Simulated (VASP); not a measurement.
# Al7GaN8 (P3m1) in VASP: notebook, part 2 of 2

VASP 6.6.1.

### Step 3. Single point, PBEsol

File INCAR:

```
  PREC = Accurate
  ENCUT = 520
  EDIFF = 1E-6
  ISMEAR = 0
  SIGMA = 0.02
  LREAL = Auto
  LASPH = True
  NELM = 80
  ALGO = Normal
  ISIF = 2
  LWAVE = False
  LCHARG = False
  GGA = PS
  NBANDS = 51
```

File KPOINTS:

```
Automatic mesh
0
Gamma
  6 6 6
```

File POSCAR:

```
Al7GaN8
1.0
    0.0000000000      0.0000000000     -5.0147202517
    3.1211334086      5.4059616409      0.0000000000
    3.1211334086     -5.4059616409      0.0000000000
Ga Al N
1 7 8
Direct
   -0.0006472902      0.1666666667      0.3333333333
    0.0004223865      0.1661219524      0.8330609762
    0.0004223865      0.6669390238      0.3338780476
    0.0004223865      0.6669390238      0.8330609762
    0.5006670681      0.3341458799      0.6682917599
    0.5006670681      0.3341458799      0.1658541201
    0.5009706441      0.8333333333      0.6666666667
    0.5006670681      0.8317082401      0.1658541201
    0.6090811122      0.1666666667      0.3333333333
    0.6205827830      0.1662318603      0.8331159302
    0.6205827830      0.6668840698      0.3337681397
    0.6205827830      0.6668840698      0.8331159302
    0.1218859837      0.3368208860      0.6736417720
    0.1218859837      0.3368208860      0.1631791140
    0.1199208703      0.8333333333      0.6666666667
    0.1218859837      0.8263582280      0.1631791140
```

Potentials or basis: VASP PAW PBE potentials, release 64 (Ga_d, Al, N).

The run is started by

```console
$ cat potpaw_PBE.64/Ga_d/POTCAR potpaw_PBE.64/Al/POTCAR potpaw_PBE.64/N/POTCAR > POTCAR
$ mpirun -np 1 vasp_std > vasp.out
```

Wall time 6.8 min (1 thread of Intel Xeon Platinum 8259CL at 2.50GHz (Skylake/Cascade Lake), shared host); peak memory 0.39 GiB.

The run converged. Its results:

| Item | Value |
| --- | --- |
| Free energy | -122.6916 eV |
| Pressure | 0.0 GPa |
| Largest force | 0.013 eV/Å |
| Band gap on the k mesh | 3.78 eV |

Forces in eV/Å, atoms in the order of the input:
```
Ga   0.000  0.000  0.001
Al  -0.002 -0.001  0.004
Al   0.002 -0.001  0.004
Al   0.000  0.002  0.004
Al   0.000  0.000  0.004
Al   0.000  0.000  0.004
Al   0.000  0.000  0.003
Al   0.000  0.000  0.004
N    0.000  0.000 -0.013
N    0.001  0.001 -0.004
N   -0.001  0.001 -0.004
N    0.000 -0.001 -0.004
N   -0.007  0.004  0.001
N    0.000 -0.008  0.001
N    0.000  0.000 -0.003
N    0.007  0.004  0.001
```

Levels at points of the mesh, in eV from the valence-band top:
| k point | band 34 | band 35 | band 36 | band 37 | band 38 | band 39 | band 40 | band 41 |
| --- | --- | --- | --- | --- | --- | --- | --- | --- |
| (0.00, 0.00, 0.00) | -0.67 | -0.13 | -0.13 | 0.00 | 3.78 | 5.29 | 5.63 | 5.63 |
| (0.50, 0.00, 0.00) | -0.60 | -0.60 | -0.41 | -0.41 | 4.78 | 5.13 | 5.13 | 5.17 |
| (0.00, 0.50, 0.00) | -0.50 | -0.47 | -0.42 | -0.31 | 5.52 | 5.61 | 5.82 | 5.94 |
| (0.50, 0.50, 0.00) | -1.07 | -1.02 | -0.90 | -0.89 | 5.97 | 6.25 | 6.34 | 6.38 |

Caveat: the PAW data sets were made with another functional, which shifts forces and pressure a little.

### Step 4. Relaxation of cell and atoms, PBEsol

This run uses another cell than the first one, of 10.56 Å³/atom.

File INCAR:

```
SYSTEM = Al7GaN8
ALGO     = Normal         ! electronic algorithm
EDIFF    = 1E-7           ! SCF threshold, eV
EDIFFG   = -0.05          ! ionic threshold
ENCUT    = 600            ! plane-wave cutoff, eV
GGA      = PS             ! functional
IBRION   = 2              ! ionic algorithm
ISIF     = 3              ! what is computed and relaxed
ISMEAR   = 0              ! smearing method
LASPH    = .TRUE.         ! aspherical terms in the spheres
LCHARG   = .FALSE.        ! write CHGCAR
LREAL    = Auto         
LWAVE    = .FALSE.        ! write WAVECAR
NELM     = 80             ! most SCF steps
NSW      = 100            ! ionic steps
PREC     = Accurate       ! precision mode
SIGMA    = 0.1            ! smearing width, eV
```

File KPOINTS:

```
k-points
0
G
  4 6 6
  0 0 0
```

File POSCAR:

```
Al7GaN8
1.0
    0.0000000000      0.0000000000     -4.9976256400
    3.1233906100      5.4098712300      0.0000000000
    3.1233906100     -5.4098712300      0.0000000000
Ga Al N
1 7 8
Direct
    0.0000000000      0.1666666700      0.3333333300
    0.0000000000      0.1666666700      0.8333333300
    0.0000000000      0.6666666700      0.3333333300
    0.0000000000      0.6666666700      0.8333333300
    0.5000000000      0.3333333300      0.6666666700
    0.5000000000      0.3333333300      0.1666666700
    0.5000000000      0.8333333300      0.6666666700
    0.5000000000      0.8333333300      0.1666666700
    0.6200000000      0.1666666700      0.3333333300
    0.6200000000      0.1666666700      0.8333333300
    0.6200000000      0.6666666700      0.3333333300
    0.6200000000      0.6666666700      0.8333333300
    0.1200000000      0.3333333300      0.6666666700
    0.1200000000      0.3333333300      0.1666666700
    0.1200000000      0.8333333300      0.6666666700
    0.1200000000      0.8333333300      0.1666666700
```

The run is started by

```console
$ cat potpaw_PBE.64/Ga_d/POTCAR potpaw_PBE.64/Al/POTCAR potpaw_PBE.64/N/POTCAR > POTCAR
$ mpirun -np 1 vasp_std > vasp.out
```

Wall time 20 min (1 thread of Intel Xeon Platinum 8259CL at 2.50GHz (Skylake/Cascade Lake), shared host); peak memory 0.41 GiB.

Results (log left out):

```
Free energy                           : -122.7037 eV
Relaxed volume                        : 10.56 Å³/atom
Relaxed cell                          : a = 5.010 Å, b = 6.241 Å, c = 6.241 Å, α = 120.00°, β = 90.00°, γ = 90.00°
Space group after relaxing (to 0.1 Å) : P3m1 (No. 156)
Energy gained by relaxing             : 5.4 meV/atom
Ionic steps                           : 5
Pressure after relaxing               : 0.1 GPa
Largest force after relaxing          : 0.047 eV/Å
Band gap on the k mesh                : 3.80 eV
```

Forces on the atoms (eV/Å):
```
Ga   0.000  0.000  0.008
Al   0.002  0.001 -0.019
Al  -0.002  0.001 -0.019
Al   0.000 -0.002 -0.019
Al   0.017 -0.010 -0.015
Al   0.000  0.020 -0.015
Al   0.000  0.000  0.003
Al  -0.017 -0.010 -0.015
N    0.000  0.000  0.047
N   -0.020 -0.011 -0.026
N    0.020 -0.011 -0.026
N    0.000  0.023 -0.026
N   -0.009  0.005  0.043
N    0.000 -0.011  0.043
N    0.000  0.000 -0.010
N    0.009  0.005  0.043
```

Stress tensor (GPa, compression positive):
```
-0.04  0.00  0.00
 0.00 -0.04  0.00
 0.00  0.00  0.27
```

The path:
| step | energy change (eV) | largest force (eV/Å) | pressure (GPa) | volume (Å³) |
| --- | --- | --- | --- | --- |
| 1 | 0.0000 | 1.1078 | 0.37 | 168.89 |
| 2 | -0.0742 | 0.2877 | -0.44 | 169.49 |
| 3 | -0.0798 | 0.2157 | -0.31 | 169.36 |
| 4 | -0.0854 | 0.0731 | 0.17 | 168.93 |
| 5 | -0.0858 | 0.0470 | 0.06 | 169.02 |

Final structure:
```xyz
16
Lattice="0.0000 0.0000 -5.0104 3.1206 5.4050 0.0000 3.1206 -5.4050 0.0000" Properties=species:S:1:pos:R:3 pbc="T T T"
Ga    1.5603   -0.9008   -0.0008
Al    3.1183   -3.6047   -0.0005
Al    3.1229    1.8004   -0.0005
Al    4.6809   -0.8982   -0.0005
Al    3.1270   -1.8054   -2.5088
Al    1.5603    0.9083   -2.5088
Al    4.6809    0.9008   -2.5088
Al    3.1141    3.5996   -2.5088
N     1.5603   -0.9008   -3.0570
N     3.1194   -3.6040   -3.1071
N     3.1218    1.8010   -3.1071
N     4.6809   -0.8995   -3.1071
N     3.1535   -1.8207   -0.6126
N     1.5603    0.9389   -0.6126
N     4.6809    0.9008   -0.5982
N     3.0877    3.5843   -0.6126
```

Levels at points of the mesh, in eV from the valence-band top:
```
           k point  band 34  band 35  band 36  band 37  band 38  band 39  band 40  band 41
(0.00, 0.00, 0.00)    -0.67    -0.13    -0.13     0.00     3.80     5.30     5.62     5.62
(0.50, 0.00, 0.00)    -0.60    -0.60    -0.41    -0.41     4.81     5.13     5.13     5.16
(0.00, 0.50, 0.00)    -0.50    -0.47    -0.43    -0.32     5.54     5.61     5.82     5.94
(0.50, 0.50, 0.00)    -1.07    -1.03    -0.90    -0.89     5.98     6.26     6.34     6.38
```

Caveat: the PAW data sets were made with another functional, which shifts forces and pressure a little; the relaxation stopped at a loose force limit of 0.05 eV/Å, so its end isn't a converged minimum. A k mesh can miss the band edges.

### Step 5. Summary

| task | cell | k mesh | cutoff (eV) | smearing | gap on the mesh (eV) | pressure (GPa) | largest force (eV/Å) |
| --- | --- | --- | --- | --- | --- | --- | --- |
| single point | a = 5.012, b = 6.245, c = 6.245 Å, angles 120.0, 90.0, 90.0°, 16 atoms, atomic positions A | 4 × 6 × 6 | 520 | gaussian 0.1 eV | 3.77 | -0.1 | 0.03 |
| single point | a = 5.015, b = 6.242, c = 6.242 Å, angles 120.0, 90.0, 90.0°, 16 atoms, atomic positions B | 6 × 6 × 6 | 520 | gaussian 0.02 eV | 3.78 | 0.0 | 0.01 |
| relaxation of cell and atoms | relaxed from a = 4.998, b = 6.247, c = 6.247 Å, angles 120.0, 90.0, 90.0°, 16 atoms, atomic positions C | 4 × 6 × 6 | 600 | gaussian 0.1 eV | 3.80 | 0.1 | 0.05 |

Alike in all rows: level PBEsol; potentials or basis VASP PAW PBE potentials, release 64 (Ga_d, Al, N); no spin polarisation.

Caveats: the PAW data sets were made with another functional, which shifts forces and pressure a little; the relaxation stopped at a loose force limit of 0.05 eV/Å, so its end isn't a converged minimum (at least some runs).

Absolute energies hang on the potentials; compare differences alone.
